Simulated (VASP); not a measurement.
Wanted: the native input for a VASP 6.6.1 run.

```
Task                   : relaxation of shape and atoms at fixed volume
Functional             : PBE
Potentials or basis    : VASP PAW PBE potentials, release 64 (Ga_d, P, N)
Cutoff                 : 600 eV
k mesh                 : 8 × 8 × 8
Occupations            : gaussian, width 0.02 eV
Spin                   : no spin polarisation
Dipole correction      : no
Further INCAR settings : ALGO = Normal; EDIFF = 1e-07; IBRION = 2; EDIFFG = -0.01; NSW = 50; ISIF = 4
```

The structure of Ga2PN lies in POSCAR:

```
Ga2PN
1.0
   -2.4720676549      2.4720676549      4.8472913637
    2.4720676549     -2.4720676549      4.8472913637
    2.4720676549      2.4720676549     -4.8472913637
Ga P N
4 2 2
Direct
    0.5669557502      0.6250000000      0.4419557502
    0.1830442498      0.1250000000      0.5580442498
    0.8750000000      0.4330442498      0.0580442498
    0.3750000000      0.8169557502      0.9419557502
    0.0000000000      0.0000000000      0.0000000000
    0.7500000000      0.2500000000      0.5000000000
    0.5000000000      0.5000000000      0.0000000000
    0.2500000000      0.7500000000      0.5000000000
```

These files were run (other wordings do the same):

INCAR

```
SYSTEM = Ga2PN
PREC = Accurate ; ENCUT = 600
EDIFF = 1E-7 ; ISMEAR = 0
SIGMA = 0.02 ; LREAL = .FALSE.
LASPH = .TRUE. ; NELM = 60
ALGO = Normal ; ISIF = 4
LWAVE = .FALSE. ; LCHARG = .FALSE.
GGA = PE ; IBRION = 2
NSW = 50 ; EDIFFG = -0.01
```

KPOINTS

```
regular mesh
0
G
  8 8 8
  0 0 0
```

Potentials or basis: VASP PAW PBE potentials, release 64 (Ga_d, P, N).

Launch:

```sh
$ cat potpaw_PBE.64/Ga_d/POTCAR potpaw_PBE.64/P/POTCAR potpaw_PBE.64/N/POTCAR > POTCAR
$ mpirun -np 1 vasp_std > vasp.out
```

Results of the run:

```
Pressure after relaxing      : 7.9 GPa
Largest force after relaxing : 0.006 eV/Å
Band gap on the k mesh       : 1.57 eV
```

Caveat: the relaxation stopped at its first step, so nothing moved.

Run time: 9.7 min on 1 thread of Oxide Virtual Turin-like Processor, with other jobs on the host, peak memory 0.47 GiB.
